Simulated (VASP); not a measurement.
Input of a VASP 6.6.1 run:

Contents of INCAR:

```
ALGO     = Normal         # electronic algorithm
EDIFF    = 1E-6           # SCF threshold, eV
ENCUT    = 600            # plane-wave cutoff, eV
GGA      = PE             # functional
GGA_COMPAT= False        
ISIF     = 2              # what is computed and relaxed
ISMEAR   = 0              # smearing method
LASPH    = True           # aspherical terms in the spheres
LCHARG   = False          # write CHGCAR
LREAL    = False          # projectors in reciprocal space
LWAVE    = False          # write WAVECAR
NBANDS   = 16             # bands
NELM     = 120            # most SCF steps
PREC     = Accurate       # precision mode
SIGMA    = 0.02           # smearing width, eV
```

Contents of KPOINTS:

```
k-points
0
Gamma
  8 6 8
```

The input POSCAR:

```
BeTe
1.0
    4.0537526140      0.0000000000      0.0000000000
    0.0000000000      5.7328719252      0.0000000000
    0.0000000000      0.0000000000      3.9479089194
Be Te
2 2
Direct
    0.0000000000      0.0000000000      0.0000000000
    0.5000000000      0.5000000000      0.5000000000
    0.0000000000      0.2500000000      0.5000000000
    0.5000000000      0.7500000000      0.0000000000
```

Potentials or basis: VASP PAW PBE potentials, release 64 (Be, Te).

Command:

```bash
$ cat potpaw_PBE.64/Be/POTCAR potpaw_PBE.64/Te/POTCAR > POTCAR
$ mpirun -np 1 vasp_std > vasp.out
```

**Question.** Estimate the largest force.

**Answer.** 0.104 eV/Å.

**Question.** Estimate the pressure.

**Answer.** -0.4 GPa.

Stress tensor (GPa, compression positive):
```
-1.63  0.00  0.00
 0.00 -0.94  0.00
 0.00  0.00  1.45
```

Timing: the PBE single point behind this (4 atoms in its input) took 53 s (wall time) on one MPI rank of Intel Xeon 6975P-C (Granite Rapids). The host was shared with other jobs, which can slow a run.
